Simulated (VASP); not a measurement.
# CuO in VASP: notebook

CuO is run at these levels: PBEsol, PBEsol+D3(BJ); tasks: single point, relaxation of cell and atoms.

Program: VASP 6.6.1. These are calculated values, not measurements. Logs are shortened: lines on timing, memory, paths and dates and some standing lists are left out, and cuts for length are marked.

## Step 1: The cell of the first run

The typed cell holds 4 atoms: a = 2.860 Å, b = 2.860 Å, c = 5.142 Å, α = 89.81°, β = 89.81°, γ = 89.22°.

## Step 2: Single point, PBEsol

INCAR

```
SYSTEM = CuO
PREC = Accurate ; ENCUT = 1340
EDIFF = 1E-6 ; ISMEAR = -1
SIGMA = 0.05 ; LREAL = .False.
LASPH = .True. ; NELM = 120
ALGO = Normal ; ISIF = 2
LWAVE = .False. ; LCHARG = .False.
GGA = PS ; NBANDS = 33
GGA_COMPAT = .False.
```

KPOINTS

```
Automatic mesh
0
Gamma
  9 9 5
  0 0 0
```

POSCAR

```
CuO
1.0
    2.8601748718      0.0000000000      0.0000000000
    0.0388105168      2.8599548740      0.0000000000
    0.0173779641      0.0171291597      5.1415976211
Cu O
2 2
Direct
    0.0000000000      0.5000000000      0.0000000000
    0.5000000000      0.0000000000      0.5000000000
    0.9984239700      0.0016717800      0.7498871000
    0.0015760300      0.9983282200      0.2501129000
```

Potentials or basis: VASP PAW PBE potentials, release 64 (Cu_sv_GW, O_h).

The run is started by

```sh
cat potpaw_PBE.64/Cu_sv_GW/POTCAR potpaw_PBE.64/O_h/POTCAR > POTCAR
mpirun -np 1 vasp_std > vasp.out
```

OUTCAR:

```text
SYSTEM = CuO
   PREC = Accurate
   ENCUT = 1340
   EDIFF = 1E-6
   ISMEAR = -1
   LREAL = .False.
   LASPH = .True.
   NELM = 120
   ISIF = 2
   GGA = PS

 ion  position               nearest neighbor table
   1  0.000  0.500  0.000-   3 1.92   4 1.92   3 1.92   4 1.92
   2  0.500  0.000  0.500-   3 1.92   4 1.92   4 1.92   3 1.92
   3  0.998  0.002  0.750-   2 1.92   2 1.92   1 1.92   1 1.92
   4  0.002  0.998  0.250-   2 1.92   2 1.92   1 1.92   1 1.92

  LATTYP: Found a base centered monoclinic cell.
 ALAT       =    11.0423039176
 B/A-ratio  =     0.3638182808
 C/A-ratio  =     0.4656324948
 COS(beta)  =    -0.9295148209

  Lattice vectors:

 A1 = (   2.8427969077,  -0.0171291597,  -5.1415976211)
 A2 = (   0.0214325527,   2.8428257143,  -5.1415976211)
 A3 = (   0.0173779641,   0.0171291597,   5.1415976211)

Analysis of symmetry for initial positions (statically):
=====================================================================
 Subroutine PRICEL returns:
 Original cell was already a primitive cell.

 Routine SETGRP: Setting up the symmetry group for a
 base centered monoclinic supercell.

 Subroutine GETGRP returns: Found  2 space group operations
 (whereof  2 operations were pure point group operations)
 out of a pool of  4 trial point group operations.

The static configuration has the point symmetry S_2 .

Analysis of symmetry for dynamics (positions and initial velocities):
=====================================================================
 Subroutine PRICEL returns:
 Original cell was already a primitive cell.

 Routine SETGRP: Setting up the symmetry group for a
 base centered monoclinic supercell.

 Subroutine GETGRP returns: Found  2 space group operations
 (whereof  2 operations were pure point group operations)
 out of a pool of  4 trial point group operations.

The dynamic configuration has the point symmetry S_2 .

 Subroutine INISYM returns: Found  2 space group operations
 (whereof  2 operations are pure point group operations),
 and found     1 'primitive' translations

----------------------------------------------------------------------------------------

                                     Primitive cell

  volume of cell :      42.0581

  direct lattice vectors                    reciprocal lattice vectors
     2.860174872  0.000000000  0.000000000     0.349628972 -0.004744579 -0.001165896
[... 89 lines left out ...]
   NELM   =    120;   NELMIN=  2; NELMDL= -5     # of ELM steps
   EDIFF  = 0.1E-05   stopping-criterion for ELM
   LREAL  =      F    real-space projection
   EDIFFG = 0.1E-04   stopping-criterion for IOM
   NSW    =      0    number of steps for IOM
   IBRION =     -1    ionic relax: 0-MD 1-quasi-New 2-CG
   NFREE  =      0    steps in history (QN), initial steepest desc. (CG)
   ISIF   =      2    stress and relaxation
   ISYM   =      2    0-nonsym 1-usesym 2-fastsym
   POTIM  = 0.5000    time-step for ionic-motion
   TEBEG  =    0.0;   TEEND  =   0.0 temperature during run
   PSTRESS=    0.0 pullay stress
   NELECT =      50.0000    total number of electrons
   NUPDOWN=      -1.0000    fix difference up-down
   EMIN   =  10.00;   EMAX   =-10.00  energy-range for DOS
   EFERMI =   0.00;   METHOD = LEGACY
   ISMEAR =    -1;   SIGMA  =   0.05  broadening in eV -4-tet -1-fermi 0-gaus
   EFERMI_NEDOS =   21; number of points for ismear=-14 and -15
   IALGO  =     38    algorithm
   IMIX   =      4    mixing-type and parameters
     AMIX     =   0.40;   BMIX     =  1.00
     AMIX_MAG =   1.60;   BMIX_MAG =  1.00
  volume/ion in A,a.u.               =      10.51        70.96
  Fermi-wavevector in a.u.,A,eV,Ry     =   1.734263  3.277281 40.921795  3.007667
  Thomas-Fermi vector in A             =   2.808092
   LORBIT       =      0    0 simple, 1 ext, 2 COOP (PROOUT), +10 PAW based schemes
   GGA     = PS    functional components
   LHFCALC =     F    Hartree Fock is set to
   AEXX    =    0.0000 exact exchange contribution
   IVDW    =     0    specifies the selected vdW correction
   LEPSILON=     F    determine dielectric tensor
   LRPA    =     F    only Hartree local field effects (RPA)
 non-spin polarized calculation
  energy-cutoff  :     1340.00
  volume of cell :       42.06
 maximum number of plane-waves:      4716
 NGX is ok and might be reduce to    36

 number of electron      50.0000008 magnetization

 Free energy of the ion-electron system (eV)
  ---------------------------------------------------
  ext. energy  EPLUGINS =         0.00000000
  ---------------------------------------------------
  free energy    TOTEN  =       -21.67955492 eV

  energy without entropy =      -21.66051977  energy(sigma->0) =      -21.67003734

 E-fermi :   5.7570     XC(G=0): -12.2587

 val. band max:        5.7471634387   @ k =   0.4444   0.4444   0.4000
 cond. band min:       5.7845772106   @ k =  -0.1111   0.2222   0.0000
 fundamental gap:      0.0374137719
 Fermi energy:         5.7570415485

 k-point     1 :       0.0000    0.0000    0.0000
  band No.  band energies     occupation
      1    -106.7984      2.00000
      2    -106.7948      2.00000
      3     -64.4404      2.00000
      4     -64.4363      2.00000
      5     -64.4027      2.00000
      6     -64.3947      2.00000
[... 853 lines left out ...]
     32      17.9574      0.00000
     33      21.9800      0.00000

 [... further k-points ...]

------------------------ aborting loop because EDIFF is reached ----------------------------------------

  FORCE on cell =-STRESS in cart. coord.  units (eV):
  Direction    XX          YY          ZZ          XY          YZ          ZX
  --------------------------------------------------------------------------------------
  -------------------------------------------------------------------------------------
  Total        0.6126551      0.5891436     -0.0520251     -0.0171366      0.0029680     -0.0007615
  in kB       23.3387062     22.4430499     -1.9818632     -0.6528085      0.1130623     -0.0290106
  external PRESSURE =      14.5999643 kB  Pullay stress =       0.0000000 kB

 VOLUME and BASIS-vectors are now :
 -----------------------------------------------------------------------------
  energy-cutoff  :     1340.00
  volume of cell :       42.06
      direct lattice vectors                 reciprocal lattice vectors
     2.860174872  0.000000000  0.000000000     0.349628972 -0.004744579 -0.001165896
     0.038810517  2.859954874  0.000000000     0.000000000  0.349655867 -0.001164874
     0.017377964  0.017129160  5.141597621     0.000000000  0.000000000  0.194492077

 POSITION                                       TOTAL-FORCE (eV/Angst)
 -----------------------------------------------------------------------------------
      0.01941      1.42998      0.00000        -0.000000     -0.000000      0.000000
      1.43878      0.00856      2.57080         0.000000     -0.000000      0.000000
      2.86876      0.01763      3.85562         0.003958     -0.005474      0.011165
      0.04760      2.85946      1.28598        -0.003958      0.005474     -0.011165
 -----------------------------------------------------------------------------------
    total drift:                                0.000000     -0.000000      0.000000

  FREE ENERGIE OF THE ION-ELECTRON SYSTEM (eV)
  ---------------------------------------------------
  free  energy   TOTEN  =       -21.6795549226 eV

  energy  without entropy=      -21.6605197652  energy(sigma->0) =      -21.67003734
```

OSZICAR:

```text
N       E                     dE             d eps       ncg     rms          rms(c)
DAV:   1     0.134186280340E+04    0.13419E+04   -0.50267E+04 20067   0.866E+03
DAV:   2     0.147359055094E+03   -0.11945E+04   -0.11499E+04 22802   0.154E+03
DAV:   3    -0.180543092916E+02   -0.16541E+03   -0.15926E+03 26308   0.642E+02
DAV:   4    -0.274353882251E+02   -0.93811E+01   -0.92313E+01 23382   0.183E+02
DAV:   5    -0.277620607203E+02   -0.32667E+00   -0.32362E+00 24460   0.296E+01    0.181E+01
DAV:   6    -0.264497787956E+02    0.13123E+01   -0.49220E+01 23356   0.382E+02    0.170E+01
DAV:   7    -0.215895487342E+02    0.48602E+01   -0.17215E+01 21844   0.310E+02    0.419E+00
DAV:   8    -0.217017828721E+02   -0.11223E+00   -0.19354E+00 21620   0.125E+01    0.218E+00
DAV:   9    -0.216813884743E+02    0.20394E-01   -0.79040E-02 25060   0.121E+01    0.467E-01
DAV:  10    -0.216796580849E+02    0.17304E-02   -0.96748E-03 24620   0.391E+00    0.244E-01
DAV:  11    -0.216798872965E+02   -0.22921E-03   -0.55513E-03 24884   0.439E+00    0.231E-01
DAV:  12    -0.216795958030E+02    0.29149E-03   -0.20646E-03 23748   0.266E+00    0.453E-02
DAV:  13    -0.216795581203E+02    0.37683E-04   -0.17972E-04 24116   0.352E-01    0.231E-02
DAV:  14    -0.216795547720E+02    0.33483E-05   -0.18115E-05 20828   0.192E-01    0.718E-03
DAV:  15    -0.216795549226E+02   -0.15058E-06   -0.19384E-06 12012   0.771E-02
   1 F= -.21679555E+02 E0= -.21670037E+02  d E =-.190352E-01
```

stdout:

```text
POSCAR found type information on POSCAR CuO
 POSCAR found :  2 types and       4 ions
 scaLAPACK will be used
 -----------------------------------------------------------------------------
|                                                                             |
|                                                                             |
|     You enforced a specific xc type in the INCAR file but a different       |
|     I HOPE YOU KNOW WHAT YOU ARE DOING!                                     |
|                                                                             |
 -----------------------------------------------------------------------------

 LDA part: xc-table for (Slater+PW92), standard interpolation
 POSCAR, INCAR and KPOINTS ok, starting setup
 FFT: planning ... GRIDC
 FFT: planning ... GRID_SOFT
 FFT: planning ... GRID
 WAVECAR not read
 entering main loop
```

It took 11 min on 1 thread of AMD EPYC 9R45 (Zen 5), shared host; peak memory 1.1 GiB.

Results:

| Quantity | Value |
| --- | --- |
| Free energy | -21.6796 eV |
| Pressure | 1.5 GPa |
| Largest force | 0.013 eV/Å |
| Band gap on the k mesh | zero (bands 25 and 26 overlap by 0.97 eV) |

Forces on the atoms (eV/Å):
```
Cu   0.000  0.000  0.000
Cu   0.000  0.000  0.000
O    0.004 -0.005  0.011
O   -0.004  0.005 -0.011
```

Stress tensor (GPa, compression positive):
```
 2.33 -0.07  0.00
-0.07  2.24  0.01
 0.00  0.01 -0.20
```

Levels at points of the mesh, in eV from the Fermi level:
```csv
k point,band 22,band 23,band 24,band 25,band 26,band 27,band 28,band 29
"(0.00, 0.00, 0.00)",-2.47,-2.38,-2.08,0.69,0.72,1.48,6.05,7.37
```

Caveat: the PAW data sets were made with another functional, which shifts forces and pressure a little; semilocal functionals often make such compounds metallic where correlation or magnetic order opens a gap, which also shifts bond lengths. With open d or f shells a metallic result of PBEsol can be an artefact of self-interaction; +U or a hybrid may open a gap.

## Step 3: Relaxation of cell and atoms, PBEsol, target pressure 20 GPa, at which the enthalpy is minimised

This run uses another cell than the first one, of 10.73 Å³/atom.

INCAR

```
SYSTEM = CuO
PREC     = Accurate       ! precision mode
ENCUT    = 600            ! plane-wave cutoff, eV
EDIFF    = 1E-6           ! SCF threshold, eV
ISMEAR   = -1             ! smearing method
SIGMA    = 0.05           ! smearing width, eV
LREAL    = .FALSE.        ! projectors in reciprocal space
LASPH    = .TRUE.         ! aspherical terms in the spheres
NELM     = 100            ! most SCF steps
ALGO     = Normal         ! electronic algorithm
ISIF     = 3              ! what is computed and relaxed
LWAVE    = .FALSE.        ! write WAVECAR
LCHARG   = .FALSE.        ! write CHGCAR
GGA      = PS             ! functional
IBRION   = 2              ! ionic algorithm
NSW      = 80             ! ionic steps
EDIFFG   = -0.02          ! ionic threshold
PSTRESS  = 200.0
```

KPOINTS

```
Automatic mesh
0
G
  9 9 5
  0 0 0
```

POSCAR

```
CuO
1.0
    2.8795009639      0.0000000000      0.0000000000
    0.0390727580      2.8792794796      0.0000000000
    0.0174953863      0.0172449008      5.1763391994
Cu O
2 2
Direct
    0.0000000000      0.5000000000      0.0000000000
    0.5000000000      0.0000000000      0.5000000000
    0.9984239700      0.0016717800      0.7498871000
    0.0015760300      0.9983282200      0.2501129000
```

Potentials or basis: VASP PAW PBE potentials, release 64 (Cu, O).

The run is started by

```sh
cat potpaw_PBE.64/Cu/POTCAR potpaw_PBE.64/O/POTCAR > POTCAR
mpirun -np 1 vasp_std > vasp.out
```

Run time: 16 min. Hardware: 1 thread of Intel Xeon 8259CL, shared host; peak memory 0.33 GiB.

It converged, with:

- Free energy: -21.2389 eV
- Relaxed volume: 9.61 Å³/atom
- Relaxed cell: a = 2.743 Å, b = 2.742 Å, c = 5.111 Å, α = 89.75°, β = 89.77°, γ = 89.15°
- Space group after relaxing (to 0.1 Å): P4_2/mmc (No. 131)
- Energy change on relaxing (the run minimises the enthalpy): +60.9 meV/atom
- Ionic steps: 10
- Pressure after relaxing: 20.0 GPa
- Largest force after relaxing: 0.012 eV/Å
- Band gap on the k mesh: zero (bands 17 and 18 overlap by 1.02 eV)

Forces in eV/Å, atoms in the order of the input:
```
Cu   0.000  0.000  0.000
Cu   0.000  0.000  0.000
O   -0.006  0.008 -0.006
O    0.006 -0.008  0.006
```

Stress tensor (GPa, compression positive):
```
19.92  0.13  0.01
 0.13 20.01 -0.01
 0.01 -0.01 19.93
```

Step by step:
| step | energy change (eV) | largest force (eV/Å) | pressure (GPa) | volume (Å³) |
| --- | --- | --- | --- | --- |
| 1 | 0.0000 | 0.0124 | -1.39 | 42.92 |
| 2 | 1.2204 | 0.0227 | 59.27 | 34.62 |
| 3 | 0.1958 | 0.0085 | 19.10 | 38.98 |
| 4 | 0.2067 | 0.0086 | 19.68 | 38.89 |
| 5 | 0.2165 | 0.0087 | 20.22 | 38.81 |
| 6 | 0.2256 | 0.0074 | 20.37 | 38.65 |
| 7 | 0.2640 | 0.0258 | 20.68 | 38.28 |
| 8 | 0.2557 | 0.0211 | 20.61 | 38.34 |
| 9 | 0.2252 | 0.0109 | 18.90 | 38.59 |
| 10 | 0.2436 | 0.0116 | 19.95 | 38.44 |

Final structure:
```cif
data_structure
_symmetry_space_group_name_H-M 'P 1'
_symmetry_Int_Tables_number 1
_cell_length_a 2.7427
_cell_length_b 2.7423
_cell_length_c 5.1111
_cell_angle_alpha 89.753
_cell_angle_beta 89.767
_cell_angle_gamma 89.149
_cell_volume 38.44
loop_
_atom_site_label
_atom_site_type_symbol
_atom_site_fract_x
_atom_site_fract_y
_atom_site_fract_z
_atom_site_occupancy
Cu1 Cu 0.00000 0.50000 0.00000 1
Cu2 Cu 0.50000 0.00000 0.50000 1
O1 O 0.99825 0.00179 0.75005 1
O2 O 0.00175 0.99821 0.24995 1
```

Levels at points of the mesh, in eV from the Fermi level:
```tsv
k point	band 13	band 14	band 15	band 16	band 17	band 18	band 19	band 20	band 21
(0.00, 0.00, 0.00)	-2.83	-2.75	-2.66	-2.46	0.69	0.73	1.78	6.33	7.70
```

Caveat: the cell is relaxed towards a set pressure, so the run minimises the enthalpy, not the energy; the PAW data sets were made with another functional, which shifts forces and pressure a little; semilocal functionals often make such compounds metallic where correlation or magnetic order opens a gap, which also shifts bond lengths.

## Step 4: Single point, PBEsol+D3(BJ)

This run uses another cell than the first one, of 10.43 Å³/atom.

INCAR

```
SYSTEM = CuO
ALGO = Normal
EDIFF = 1E-6
ENCUT = 820
GGA = PS
GGA_COMPAT = .False.
ISIF = 2
ISMEAR = -1
IVDW = 12
LASPH = .True.
LCHARG = .False.
LREAL = .False.
LWAVE = .False.
NBANDS = 33
NELM = 120
PREC = Accurate
SIGMA = 0.05
```

KPOINTS

```
k-points
0
Gamma
  9 9 5
  0 0 0
```

POSCAR

```
CuO
1.0
    2.8646310150     -0.0137404313     -0.0039938193
    0.0251316091      2.8645111571     -0.0040180100
    0.0101432543      0.0099479716      5.0845353371
Cu O
2 2
Direct
    0.0000000000      0.5000000000      0.0000000000
    0.5000000000      0.0000000000      0.5000000000
    0.9997655160      0.0002247517      0.7499999074
    0.0002344840      0.9997752483      0.2500000926
```

Potentials or basis: VASP PAW PBE potentials, release 64 (Cu_sv_GW, O).

The run is started by

```sh
cat potpaw_PBE.64/Cu_sv_GW/POTCAR potpaw_PBE.64/O/POTCAR > POTCAR
mpirun -np 1 vasp_std > vasp.out
```

Wall time 11 min (1 thread of Intel Xeon Platinum 8488C (Sapphire Rapids), shared host); peak memory 0.6 GiB.

Results (log left out):

- Free energy: -22.5812 eV
- Pressure: -0.4 GPa
- Band gap on the k mesh: zero (bands 25 and 26 overlap by 1.00 eV)
- Dispersion energy per atom: -0.228 eV

Stress tensor (GPa, compression positive):
```
-0.45 -0.02  0.00
-0.02 -0.44  0.00
 0.00  0.00 -0.36
```

Levels at points of the mesh, in eV from the Fermi level:
```
           k point  band 22  band 23  band 24  band 25  band 26  band 27  band 28  band 29
(0.00, 0.00, 0.00)    -2.53    -2.43    -2.06     0.72     0.73     1.50     6.01     7.46
```

Caveat: the PAW data sets were made with another functional, which shifts forces and pressure a little; semilocal functionals often make such compounds metallic where correlation or magnetic order opens a gap, which also shifts bond lengths. With open d or f shells a metallic result of PBEsol can be an artefact of self-interaction; +U or a hybrid may open a gap.

## Step 5: Overview

```csv
task,level,potentials or basis,cell,cutoff (eV),gap on the mesh (eV),pressure (GPa),largest force (eV/Å)
single point,PBEsol,"VASP PAW PBE potentials, release 64 (Cu_sv_GW, O_h)","a = 2.860, b = 2.860, c = 5.142 Å, angles 89.8, 89.8, 89.2°, 4 atoms, atomic positions A",1340,none,1.5,0.01
relaxation of cell and atoms,PBEsol,"VASP PAW PBE potentials, release 64 (Cu, O)","relaxed to 20 GPa from a = 2.880, b = 2.880, c = 5.176 Å, angles 89.8, 89.8, 89.2°, 4 atoms, atomic positions A",600,none,20.0,0.01
single point,PBEsol+D3(BJ),"VASP PAW PBE potentials, release 64 (Cu_sv_GW, O)","a = 2.865, b = 2.865, c = 5.085 Å, angles 90.0, 90.0, 89.8°, 4 atoms, atomic positions B",820,none,-0.4,-
```

Alike in all rows: no spin polarisation; k mesh 9 × 9 × 5; smearing fermi-dirac 0.05 eV.

Caveats: the PAW data sets were made with another functional, which shifts forces and pressure a little; semilocal functionals often make such compounds metallic where correlation or magnetic order opens a gap, which also shifts bond lengths; the cell is relaxed towards a set pressure, so the run minimises the enthalpy, not the energy (at least some runs).

Total energies depend on the potentials used, so only differences within one code and one set of settings carry meaning.

The gap in the log of VASP goes by the Fermi energy; the results here count the filled bands.